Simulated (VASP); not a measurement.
# Zr (P6_3/mmc) in VASP: single point with PBE

Aim: the single point of Zr with PBE.

Everything below comes from runs of VASP 6.6.1. Logs are shortened: lines on timing, memory, paths and dates and some standing lists are left out, and cuts for length are marked.

## 1. The cell of the first run

Symmetry: P6_3/mmc, No. 194, hexagonal system. Conventional cell: a = 3.232 Å, b = 3.232 Å, c = 5.172 Å, α = 90.00°, β = 90.00°, γ = 120.00°. Within 4.2 Å of Zr (site symmetry -6m2) lie 12 Zr at 3.19 to 3.23 Å.

## 2. Single point, PBE

Contents of INCAR:

```
PREC = Accurate
ENCUT = 500
EDIFF = 1E-6
ISMEAR = 0
SIGMA = 0.1
LREAL = False
LASPH = True
NELM = 120
ALGO = Normal
ISIF = 2
LWAVE = False
LCHARG = False
GGA = PE
NBANDS = 19
GGA_COMPAT = False
```

Contents of KPOINTS:

```
regular mesh
0
Gamma
  15 15 8
```

Contents of POSCAR:

```
Zr
1.0
    3.2317372896      0.0000000000      0.0000000000
   -1.6158686448      2.7987665912      0.0000000000
    0.0000000000      0.0000000000      5.1719859837
Zr
2
Direct
    0.3333333333      0.6666666667      0.2500000000
    0.6666666667      0.3333333333      0.7500000000
```

Potentials or basis: VASP PAW PBE potentials, release 64 (Zr_sv).

Command:

```bash
$ cat potpaw_PBE.64/Zr_sv/POTCAR > POTCAR
$ mpirun -np 1 vasp_std > vasp.out
```

OUTCAR:

```text
PREC = Accurate
   ENCUT = 500
   EDIFF = 1E-6
   ISMEAR = 0
   LREAL = False
   LASPH = True
   NELM = 120
   ISIF = 2
   GGA = PE

 ion  position               nearest neighbor table
   1  0.333  0.667  0.250-   2 3.19   2 3.19   2 3.19   2 3.19   2 3.19   2 3.19
   2  0.667  0.333  0.750-   1 3.19   1 3.19   1 3.19   1 3.19   1 3.19   1 3.19

  LATTYP: Found a hexagonal cell.
 ALAT       =     3.2317372896
 C/A-ratio  =     1.6003732730

  Lattice vectors:

 A1 = (   3.2317372896,   0.0000000000,   0.0000000000)
 A2 = (  -1.6158686448,   2.7987665912,   0.0000000000)
 A3 = (   0.0000000000,   0.0000000000,   5.1719859837)

Analysis of symmetry for initial positions (statically):
=====================================================================
 Subroutine PRICEL returns:
 Original cell was already a primitive cell.

 Routine SETGRP: Setting up the symmetry group for a
 hexagonal supercell.

 Subroutine GETGRP returns: Found 24 space group operations
 (whereof 12 operations were pure point group operations)
 out of a pool of 24 trial point group operations.

The static configuration has the point symmetry D_3d.
 The point group associated with its full space group is D_6h.

Analysis of symmetry for dynamics (positions and initial velocities):
=====================================================================
 Subroutine PRICEL returns:
 Original cell was already a primitive cell.

 Routine SETGRP: Setting up the symmetry group for a
 hexagonal supercell.

 Subroutine GETGRP returns: Found 24 space group operations
 (whereof 12 operations were pure point group operations)
 out of a pool of 24 trial point group operations.

The dynamic configuration has the point symmetry D_3d.
 The point group associated with its full space group is D_6h.

 Subroutine INISYM returns: Found 24 space group operations
 (whereof 12 operations are pure point group operations),
 and found     1 'primitive' translations

----------------------------------------------------------------------------------------

                                     Primitive cell

  volume of cell :      46.7800

  direct lattice vectors                    reciprocal lattice vectors
     3.231737290  0.000000000  0.000000000     0.309431092  0.178650125  0.000000000
    -1.615868645  2.798766591  0.000000000     0.000000000  0.357300249  0.000000000
     0.000000000  0.000000000  5.171985984     0.000000000  0.000000000  0.193349325

  length of vectors
     3.231737290  3.231737290  5.171985984     0.357300249  0.357300249  0.193349325

  position of ions in fractional coordinates (direct lattice)
     0.333333333  0.666666667  0.250000000
     0.666666667  0.333333333  0.750000000

  ion indices of the primitive-cell ions
   primitive index   ion index
                 1           1
                 2           2

----------------------------------------------------------------------------------------

 KPOINTS: regular mesh

Automatic generation of k-mesh.
 Grid dimensions read from file:
 generate k-points for:   15   15    8

 Generating k-lattice:

  Cartesian coordinates                     Fractional coordinates (reciprocal lattice)
     0.020628739  0.011910008  0.000000000     0.066666667 -0.000000000  0.000000000
     0.000000000  0.023820017  0.000000000     0.000000000  0.066666667  0.000000000
     0.000000000  0.000000000  0.024168666     0.000000000  0.000000000  0.125000000

  Length of vectors
     0.023820017  0.023820017  0.024168666

  Shift w.r.t. Gamma in fractional coordinates (k-lattice)
     0.000000000  0.000000000  0.000000000

 Subroutine IBZKPT returns following result:
 ===========================================

 Found    135 irreducible k-points:

 Following reciprocal coordinates:
            Coordinates               Weight
  0.000000  0.000000  0.000000      1.000000
  0.066667 -0.000000  0.000000      6.000000
  0.133333  0.000000  0.000000      6.000000
  0.200000 -0.000000  0.000000      6.000000
  0.266667  0.000000  0.000000      6.000000
  0.333333  0.000000  0.000000      6.000000
[... 16 lines left out ...]
  0.333333  0.200000  0.000000     12.000000
  0.400000  0.200000  0.000000      6.000000
 [... further k-points ...]
   k-points           NKPTS =    135   k-points in BZ     NKDIM =    135   number of bands    NBANDS=     19
   number of dos      NEDOS =    301   number of ions     NIONS =      2
   total plane-waves  NPLWV =  23040
   dimension x,y,z NGX =    24 NGY =   24 NGZ =   40
   dimension x,y,z NGXF=    48 NGYF=   48 NGZF=   80
   ions per type =               2
   NGX,Y,Z   is equivalent  to a cutoff of  12.35, 12.35, 12.86 a.u.
   NGXF,Y,Z  is equivalent  to a cutoff of  24.69, 24.69, 25.71 a.u.
 SYSTEM =  unknown system
   PREC   = accura    normal or accurate (medium, high low for compatibility)
   ISTART =      0    job   : 0-new  1-cont  2-samecut
   ICHARG =      2    charge: 1-file 2-atom 10-const
   ISPIN  =      1    spin polarized calculation?
   LNONCOLLINEAR =      F non collinear calculations
   LSORBIT =      F    spin-orbit coupling
   LASPH  =      T    aspherical Exc in radial PAW
   ENCUT  =  500.0 eV  36.75 Ry    6.06 a.u.   5.89  5.89  9.43*2*pi/ulx,y,z
   NELM   =    120;   NELMIN=  2; NELMDL= -5     # of ELM steps
   EDIFF  = 0.1E-05   stopping-criterion for ELM
   LREAL  =      F    real-space projection
   EDIFFG = 0.1E-04   stopping-criterion for IOM
   NSW    =      0    number of steps for IOM
   IBRION =     -1    ionic relax: 0-MD 1-quasi-New 2-CG
   NFREE  =      0    steps in history (QN), initial steepest desc. (CG)
   ISIF   =      2    stress and relaxation
   ISYM   =      2    0-nonsym 1-usesym 2-fastsym
   POTIM  = 0.5000    time-step for ionic-motion
   TEBEG  =    0.0;   TEEND  =   0.0 temperature during run
   PSTRESS=    0.0 pullay stress
   NELECT =      24.0000    total number of electrons
   NUPDOWN=      -1.0000    fix difference up-down
   EMIN   =  10.00;   EMAX   =-10.00  energy-range for DOS
   EFERMI =   0.00;   METHOD = LEGACY
   ISMEAR =     0;   SIGMA  =   0.10  broadening in eV -4-tet -1-fermi 0-gaus
   EFERMI_NEDOS =   21; number of points for ismear=-14 and -15
   IALGO  =     38    algorithm
   IMIX   =      4    mixing-type and parameters
     AMIX     =   0.40;   BMIX     =  1.00
     AMIX_MAG =   1.60;   BMIX_MAG =  1.00
  volume/ion in A,a.u.               =      23.39       157.84
  Fermi-wavevector in a.u.,A,eV,Ry     =   1.310565  2.476609 23.369102  1.717581
  Thomas-Fermi vector in A             =   2.441087
   LORBIT       =      0    0 simple, 1 ext, 2 COOP (PROOUT), +10 PAW based schemes
   GGA     = PE    functional components
   LHFCALC =     F    Hartree Fock is set to
   AEXX    =    0.0000 exact exchange contribution
   IVDW    =     0    specifies the selected vdW correction
   LEPSILON=     F    determine dielectric tensor
   LRPA    =     F    only Hartree local field effects (RPA)
 non-spin polarized calculation
 Gauss-broadening in eV      SIGMA  =   0.10
  energy-cutoff  :      500.00
  volume of cell :       46.78
 maximum number of plane-waves:      1204
 NGX is ok and might be reduce to    24

 number of electron      24.0000001 magnetization

 Free energy of the ion-electron system (eV)
  ---------------------------------------------------
  ext. energy  EPLUGINS =         0.00000000
  ---------------------------------------------------
  free energy    TOTEN  =       -17.04611298 eV

  energy without entropy =      -17.03618997  energy(sigma->0) =      -17.04115147

 E-fermi :   8.9620     XC(G=0): -11.0608

 val. band max:        8.9586255157   @ k =   0.1333   0.0000   0.1250
 cond. band min:       8.9644173037   @ k =   0.2667   0.2000   0.5000
 fundamental gap:      0.0057917880
 Fermi energy:         8.9620482137

 k-point     1 :       0.0000    0.0000    0.0000
  band No.  band energies     occupation
      1     -39.9038      2.00000
      2     -39.7551      2.00000
      3     -18.4150      2.00000
      4     -17.5556      2.00000
      5     -17.5556      2.00000
      6     -17.4332      2.00000
[... 11 lines left out ...]
     18      11.1033      0.00000
     19      13.3575      0.00000

 k-point     2 :       0.0667   -0.0000    0.0000
  band No.  band energies     occupation
      1     -39.8988      2.00000
      2     -39.7529      2.00000
      3     -18.4016      2.00000
      4     -17.5857      2.00000
      5     -17.5654      2.00000
      6     -17.4509      2.00000
[... 11 lines left out ...]
     18      10.9930      0.00000
     19      13.4388      0.00000

 k-point     3 :       0.1333    0.0000    0.0000
  band No.  band energies     occupation
      1     -39.8844      2.00000
      2     -39.7470      2.00000
      3     -18.3626      2.00000
      4     -17.6709      2.00000
      5     -17.5926      2.00000
      6     -17.5380      2.00000
[... 11 lines left out ...]
     18      10.9182      0.00000
     19      13.6241      0.00000

 k-point     4 :       0.2000   -0.0000    0.0000
  band No.  band energies     occupation
      1     -39.8627      2.00000
      2     -39.7387      2.00000
      3     -18.3013      2.00000
      4     -17.7963      2.00000
      5     -17.6622      2.00000
      6     -17.6311      2.00000
[... 407 lines left out ...]
     18      13.7738      0.00000
     19      14.4272      0.00000

 k-point    23 :       0.3333    0.2000    0.0000
  band No.  band energies     occupation
      1     -39.7622      2.00000
      2     -39.7221      2.00000
      3     -18.1539      2.00000
      4     -18.0190      2.00000
      5     -17.9596      2.00000
      6     -17.8587      2.00000
[... 11 lines left out ...]
     18      13.7518      0.00000
     19      15.1118      0.00000

 k-point    24 :       0.4000    0.2000    0.0000
  band No.  band energies     occupation
      1     -39.7543      2.00000
      2     -39.7241      2.00000
      3     -18.1751      2.00000
      4     -18.0139      2.00000
      5     -17.9237      2.00000
      6     -17.8890      2.00000
[... 11 lines left out ...]
     18      13.7435      0.00000
     19      15.3221      0.00000

 [... further k-points ...]

------------------------ aborting loop because EDIFF is reached ----------------------------------------

  FORCE on cell =-STRESS in cart. coord.  units (eV):
  Direction    XX          YY          ZZ          XY          YZ          ZX
  --------------------------------------------------------------------------------------
  -------------------------------------------------------------------------------------
  Total        0.0113482      0.0113482      0.0032069      0.0000000      0.0000000     -0.0000000
  in kB        0.3886676      0.3886676      0.1098348      0.0000000      0.0000000     -0.0000000
  external PRESSURE =       0.2957233 kB  Pullay stress =       0.0000000 kB

 VOLUME and BASIS-vectors are now :
 -----------------------------------------------------------------------------
  energy-cutoff  :      500.00
  volume of cell :       46.78
      direct lattice vectors                 reciprocal lattice vectors
     3.231737290  0.000000000  0.000000000     0.309431092  0.178650125  0.000000000
    -1.615868645  2.798766591  0.000000000     0.000000000  0.357300249  0.000000000
     0.000000000  0.000000000  5.171985984     0.000000000  0.000000000  0.193349325

 POSITION                                       TOTAL-FORCE (eV/Angst)
 -----------------------------------------------------------------------------------
     -0.00000      1.86584      1.29300        -0.000000     -0.000000      0.000000
      1.61587      0.93292      3.87899         0.000000      0.000000      0.000000
 -----------------------------------------------------------------------------------
    total drift:                               -0.000000      0.000000     -0.000000

  FREE ENERGIE OF THE ION-ELECTRON SYSTEM (eV)
  ---------------------------------------------------
  free  energy   TOTEN  =       -17.0461129753 eV

  energy  without entropy=      -17.0361899671  energy(sigma->0) =      -17.04115147
```

It took 54 s on 1 thread of Intel Xeon (Emerald Rapids), shared host; peak memory 0.22 GiB.

Results:

```yaml
Free_energy: -17.0461 eV
Pressure: 0.0 GPa
Band_gap_on_the_k_mesh: zero (bands 12 and 13 overlap by 1.18 eV)
```
